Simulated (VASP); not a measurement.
# RaSi2 (P6/mmm) in VASP: a series of runs, part 3 of 3

VASP 6.6.1.

## (5) Relaxation of shape and atoms at fixed volume, PBE (30.69 Å³/atom)

This run uses another cell than the first one, of 30.69 Å³/atom.

INCAR reads:

```
PREC     = Accurate       # precision mode
ENCUT    = 500            # plane-wave cutoff, eV
EDIFF    = 1E-7           # SCF threshold, eV
ISMEAR   = 0              # smearing method
SIGMA    = 0.05           # smearing width, eV
LREAL    = False          # projectors in reciprocal space
LASPH    = True           # aspherical terms in the spheres
NELM     = 120            # most SCF steps
ALGO     = Normal         # electronic algorithm
ISIF     = 4              # what is computed and relaxed
LWAVE    = False          # write WAVECAR
LCHARG   = False          # write CHGCAR
GGA      = PE             # functional
IBRION   = 2              # ionic algorithm
NSW      = 60             # ionic steps
EDIFFG   = -0.04          # ionic threshold
GGA_COMPAT= False        
NELMIN   = 4
```

KPOINTS reads:

```
regular mesh
0
Gamma
  4 4 4
```

POSCAR reads:

```
RaSi2
1.0
    4.4340616363      0.0000000000      0.0000000000
   -2.2170308182      3.8400100190      0.0000000000
    0.0000000000      0.0000000000      5.4066517075
Ra Si
1 2
Direct
    0.0000000000      0.0000000000      0.0000000000
    0.3333333333      0.6666666667      0.5000000000
    0.6666666667      0.3333333333      0.5000000000
```

Potentials or basis: VASP PAW PBE potentials, release 64 (Ra_sv, Si).

Launch:

```bash
$ cat potpaw_PBE.64/Ra_sv/POTCAR potpaw_PBE.64/Si/POTCAR > POTCAR
$ mpirun -np 1 vasp_std > vasp.out
```

OUTCAR:

```text
PREC = Accurate
   ENCUT = 500
   EDIFF = 1E-7
   ISMEAR = 0
   LREAL = False
   LASPH = True
   NELM = 120
   ISIF = 4
   GGA = PE
   IBRION = 2
   NSW = 60
   EDIFFG = -0.04
   NELMIN = 4

 ion  position               nearest neighbor table
   1  0.000  0.000  0.000-
   2  0.333  0.667  0.500-   3 2.56   3 2.56   3 2.56
   3  0.667  0.333  0.500-   2 2.56   2 2.56   2 2.56

  LATTYP: Found a hexagonal cell.
 ALAT       =     4.4340616363
 C/A-ratio  =     1.2193451853

  Lattice vectors:

 A1 = (   4.4340616363,   0.0000000000,   0.0000000000)
 A2 = (  -2.2170308182,   3.8400100190,   0.0000000000)
 A3 = (   0.0000000000,   0.0000000000,   5.4066517075)

Analysis of symmetry for initial positions (statically):
=====================================================================
 Subroutine PRICEL returns:
 Original cell was already a primitive cell.

 Routine SETGRP: Setting up the symmetry group for a
 hexagonal supercell.

 Subroutine GETGRP returns: Found 24 space group operations
 (whereof 24 operations were pure point group operations)
 out of a pool of 24 trial point group operations.

The static configuration has the point symmetry D_6h.

Analysis of symmetry for dynamics (positions and initial velocities):
=====================================================================
 Subroutine PRICEL returns:
 Original cell was already a primitive cell.

 Routine SETGRP: Setting up the symmetry group for a
 hexagonal supercell.

 Subroutine GETGRP returns: Found 24 space group operations
 (whereof 24 operations were pure point group operations)
 out of a pool of 24 trial point group operations.

The dynamic configuration has the point symmetry D_6h.

 Subroutine INISYM returns: Found 24 space group operations
 (whereof 24 operations are pure point group operations),
 and found     1 'primitive' translations

[... 163 lines left out ...]
  free  energy   TOTEN  =       -12.7588610826 eV

  energy  without entropy=      -12.7568269978  energy(sigma->0) =      -12.75784404

--------------------------------------- Ionic step        2  -------------------------------------------

 number of electron      18.0000001 magnetization

 Free energy of the ion-electron system (eV)
  ---------------------------------------------------
  ext. energy  EPLUGINS =         0.00000000
  ---------------------------------------------------
  free energy    TOTEN  =       -12.75983402 eV

  energy without entropy =      -12.75780049  energy(sigma->0) =      -12.75881726

 E-fermi :   4.5656     XC(G=0):  -9.0518

 val. band max:        4.5167187673   @ k =   0.2500  -0.0000   0.2500
 cond. band min:       4.7398383115   @ k =   0.2500  -0.0000   0.5000
 fundamental gap:      0.2231195442
 Fermi energy:         4.5656201155

 k-point     1 :       0.0000    0.0000    0.0000
  band No.  band energies     occupation
      1     -25.2146      2.00000
      2      -7.0655      2.00000
      3      -6.7377      2.00000
      4      -6.7377      2.00000
      5      -5.2599      2.00000
      6       2.8486      2.00000
      7       2.8486      2.00000
      8       2.8844      2.00000
      9       2.9518      2.00000
     10       4.1455      2.00000
     11       6.5760      0.00000
     12       6.5760      0.00000
     13       8.3830      0.00000
[... 162 lines left out ...]
  band No.  band energies     occupation
      1     -25.1830      2.00000
      2      -7.2972      2.00000
      3      -7.0645      2.00000
      4      -7.0293      2.00000
      5      -3.6146      2.00000
      6      -1.9274      2.00000
      7       1.4851      2.00000
      8       3.1597      2.00000
      9       4.1550      2.00000
     10       6.4878      0.00000
     11       7.5728      0.00000
     12       7.6703      0.00000
     13       8.4812      0.00000

------------------------ aborting loop because EDIFF is reached ----------------------------------------

  FORCE on cell =-STRESS in cart. coord.  units (eV):
  Direction    XX          YY          ZZ          XY          YZ          ZX
  --------------------------------------------------------------------------------------
  -------------------------------------------------------------------------------------
  Total       -2.7734952     -2.7734952     -2.6334886      0.0000000     -0.0000000      0.0000000
  in kB      -48.2698029    -48.2698029    -45.8331338      0.0000000     -0.0000000      0.0000000
  external PRESSURE =     -47.4575799 kB  Pullay stress =       0.0000000 kB

 VOLUME and BASIS-vectors are now :
 -----------------------------------------------------------------------------
  energy-cutoff  :      500.00
  volume of cell :       92.06
      direct lattice vectors                 reciprocal lattice vectors
     4.425513215  0.000000000  0.000000000     0.225962493  0.130459506  0.000000000
    -2.212756608  3.832606869 -0.000000000    -0.000000000  0.260919013  0.000000000
     0.000000000  0.000000000  5.427559102    -0.000000000  0.000000000  0.184244885

 POSITION                                       TOTAL-FORCE (eV/Angst)
 -----------------------------------------------------------------------------------
      0.00000      0.00000      0.00000        -0.000000      0.000000     -0.000000
     -0.00000      2.55507      2.71378         0.000000     -0.000000     -0.000000
      2.21276      1.27754      2.71378        -0.000000      0.000000      0.000000
 -----------------------------------------------------------------------------------
    total drift:                                0.000000     -0.000000      0.000000

  FREE ENERGIE OF THE ION-ELECTRON SYSTEM (eV)
  ---------------------------------------------------
  free  energy   TOTEN  =       -12.7598340176 eV

  energy  without entropy=      -12.7578004935  energy(sigma->0) =      -12.75881726

 reached required accuracy - stopping structural energy minimisation
```

CONTCAR:

```text
RaSi2
   1.00000000000000
     4.4255132150896577    0.0000000000026368    0.0000000000000000
    -2.2127566075924490    3.8326068690665775   -0.0000000000000000
     0.0000000000000000    0.0000000000000000    5.4275591015493108
  Ra              Si
     1     2
Direct
     0.0000000000000000    0.0000000000000000    0.0000000000000000
     0.3333333332999970    0.6666666667000030    0.5000000000000000
     0.6666666667000030    0.3333333332999970    0.5000000000000000

  0.00000000E+00  0.00000000E+00  0.00000000E+00
  0.00000000E+00  0.00000000E+00  0.00000000E+00
  0.00000000E+00  0.00000000E+00  0.00000000E+00
```

Run time: 47 s. Hardware: 1 thread of Intel Xeon 8259CL, shared host; peak memory 0.2 GiB.

What came out:

```yaml
Free_energy: -12.7598 eV
Energy_gained_by_relaxing: 0.3 meV/atom
Ionic_steps: 2
Pressure_after_relaxing: -4.7 GPa
Band_gap_on_the_k_mesh: zero (bands 9 and 10 overlap by 0.59 eV)
```

Stress tensor (GPa, compression positive):
```
-4.83  0.00  0.00
 0.00 -4.83  0.00
 0.00  0.00 -4.58
```

Step by step:
| step | energy change (eV) | largest force (eV/Å) | pressure (GPa) | volume (Å³) |
| --- | --- | --- | --- | --- |
| 1 | 0.0000 | 0.0000 | -4.73 | 92.06 |
| 2 | -0.0010 | 0.0000 | -4.75 | 92.06 |

Final structure:
```cif
data_structure
_symmetry_space_group_name_H-M 'P 1'
_symmetry_Int_Tables_number 1
_cell_length_a 4.4255
_cell_length_b 4.4255
_cell_length_c 5.4276
_cell_angle_alpha 90.000
_cell_angle_beta 90.000
_cell_angle_gamma 120.000
_cell_volume 92.06
loop_
_atom_site_label
_atom_site_type_symbol
_atom_site_fract_x
_atom_site_fract_y
_atom_site_fract_z
_atom_site_occupancy
Ra1 Ra 0.00000 0.00000 0.00000 1
Si1 Si 0.33333 0.66667 0.50000 1
Si2 Si 0.66667 0.33333 0.50000 1
```

Caveat: the k points lie up to 0.41 Å⁻¹ apart in the final cell, too coarse for converged energies and pressures of a metal; spin-orbit coupling is left out, which moves the levels of the heavy elements.

## (6) The runs side by side

| cell | gap on the mesh (eV) | pressure (GPa) |
| --- | --- | --- |
| relaxed from a = 4.234, b = 4.234, c = 5.205 Å, angles 90.0, 90.0, 120.0°, 3 atoms | none | 0.0 |
| relaxed from a = 4.273, b = 4.273, c = 5.253 Å, angles 90.0, 90.0, 120.0°, 3 atoms | none | -1.3 |
| relaxed from a = 4.347, b = 4.347, c = 5.344 Å, angles 90.0, 90.0, 120.0°, 3 atoms | none | -3.3 |
| relaxed from a = 4.434, b = 4.434, c = 5.407 Å, angles 90.0, 90.0, 120.0°, 3 atoms | none | -4.7 |

Alike in all rows: task relaxation of shape and atoms at fixed volume; level PBE; potentials or basis VASP PAW PBE potentials, release 64 (Ra_sv, Si); no spin polarisation; k mesh 4 × 4 × 4; cutoff (eV) 500; smearing gaussian 0.05 eV.

Caveats: all runs use coarse meshes; spin-orbit coupling is left out, which moves the levels of the heavy elements.

Total energies depend on the potentials used, so only differences within one code and one set of settings carry meaning.

The gap in the log of VASP goes by the Fermi energy; the results here count the filled bands.